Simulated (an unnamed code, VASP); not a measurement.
# One calculation of Hf, two programs

INCAR

```
PREC = Accurate ; ENCUT = 400
EDIFF = 1E-6 ; ISMEAR = 1
SIGMA = 0.1 ; LREAL = False
LASPH = True ; NELM = 120
ALGO = Normal ; ISIF = 2
LWAVE = False ; LCHARG = False
LDIPOL = True ; IDIPOL = 3
DIPOL = 0.5 0.5 0.382 ; GGA = PE
IVDW = 12 ; NBANDS = 72
GGA_COMPAT = False ; NELMDL = -8
```

The input KPOINTS:

```
regular mesh
0
Gamma
  6 6 1
```

File POSCAR:

```
Hf
1.0
    0.0000000000      6.2663076605      0.0000000000
   -5.4267816219     -3.1331538302      0.0000000000
    0.0000000000      0.0000000000     24.7867976068
Hf
12
Direct
    0.3333333333      0.1666666667      0.2824084059
    0.3333333333      0.6666666667      0.2824084059
    0.8333333333      0.1666666667      0.2824084059
    0.8333333333      0.6666666667      0.2824084059
    0.1666666667      0.3333333333      0.3806940782
    0.1730231925      0.8352463247      0.3787373937
    0.6622231321      0.3269768075      0.3787373937
    0.6647536753      0.8377768679      0.3787373937
    0.3264976229      0.1611415021      0.4853937064
    0.3388584979      0.6653561207      0.4853937064
    0.8346438793      0.1735023771      0.4853937064
    0.8333333333      0.6666666667      0.4763821673
```

Input for the unnamed code:

```yaml
crystal:
  lattice:
    - [0.0, 6.2663076605, 0.0]
    - [-5.4267816219, -3.1331538302, 0.0]
    - [0.0, 0.0, 24.7867976068]
  atoms:
    - { symbol: Hf, position: [0.3333333333, 0.1666666667, 0.2824084059] }
    - { symbol: Hf, position: [0.3333333333, 0.6666666667, 0.2824084059] }
    - { symbol: Hf, position: [0.8333333333, 0.1666666667, 0.2824084059] }
    - { symbol: Hf, position: [0.8333333333, 0.6666666667, 0.2824084059] }
    - { symbol: Hf, position: [0.1666666667, 0.3333333333, 0.3806940782] }
    - { symbol: Hf, position: [0.1730231925, 0.8352463247, 0.3787373937] }
    - { symbol: Hf, position: [0.6622231321, 0.3269768075, 0.3787373937] }
    - { symbol: Hf, position: [0.6647536753, 0.8377768679, 0.3787373937] }
    - { symbol: Hf, position: [0.3264976229, 0.1611415021, 0.4853937064] }
    - { symbol: Hf, position: [0.3388584979, 0.6653561207, 0.4853937064] }
    - { symbol: Hf, position: [0.8346438793, 0.1735023771, 0.4853937064] }
    - { symbol: Hf, position: [0.8333333333, 0.6666666667, 0.4763821673] }
basis:
  ecutwfc: 420
kpoints:
  mp_grid: { grid: [6, 6, 1] }
hamiltonian:
  xc: pbe
  dispersion: d3bj
  pseudopotentials: { kind: paw, paw: { folder: soft_1 } }
scf:
  occupations: { method: methfessel_paxton, width: 0.1 }
  n_extra_bands: 10
  max_iter: 160
output:
  forces: true
  eigenvalues: true
  write_density: true
  write_potential: true
  elf: true
  volumetric_format: npy
efield:
  axis: 3
  dipole_correction: true
```

Alike in both runs: task single point; functional PBE; dispersion D3(BJ); k mesh 6 × 6 × 1; occupations methfessel-paxton of order 1, width 0.1 eV; no spin polarisation.

|  | VASP | unnamed code |
| --- | --- | --- |
| version | VASP 6.6.1 | unnamed code |
| potentials or method | VASP PAW PBE potentials, release 64 (Hf_pv) | scalar-relativistic, plane waves, PAW |
| plane-wave cutoff (eV) | 400 | 420 |
| valence electrons in the cell | 120 | 312 |

VASP gave:

* gap on the k mesh at the Fermi level (eV): none
* rms of the force components (eV/Å): 0.260

**Question.** Which values does the unnamed code return?

**Answer.** gap on the k mesh at the Fermi level (eV): none; rms of the force components (eV/Å): 0.262.

Atom by atom the forces differ by 0.019 eV/Å (rms over components). A gap of «none» marks a metal or a gap that the smearing closes. VASP's potentials hold 120 valence electrons a cell and the unnamed code's 312, so a difference there can come from the potentials and not from the codes. The unnamed code's warnings: xc potential rough in thin density.

Spin-orbit coupling is off throughout.

How long it took:

|  | unnamed code | VASP |
| --- | --- | --- |
| wall time | 41 s | not given |
| run on | 8 threads | 1 core |
| processor | AMD EPYC 7R43 (Zen 3) | AMD EPYC 9755 |
| launch command | `dft run input.yaml --threads 8 --pin off --max-ram 20480MiB --backend cpu --events-out ev --progress --plain --runs-dir out` | `mpirun -np 1 vasp_std > vasp.out` |

Each run was timed once on a shared host, so it is rough. A run may also have computed things that aren't shown. The unnamed code was a development build. These times show the scale of the cost.
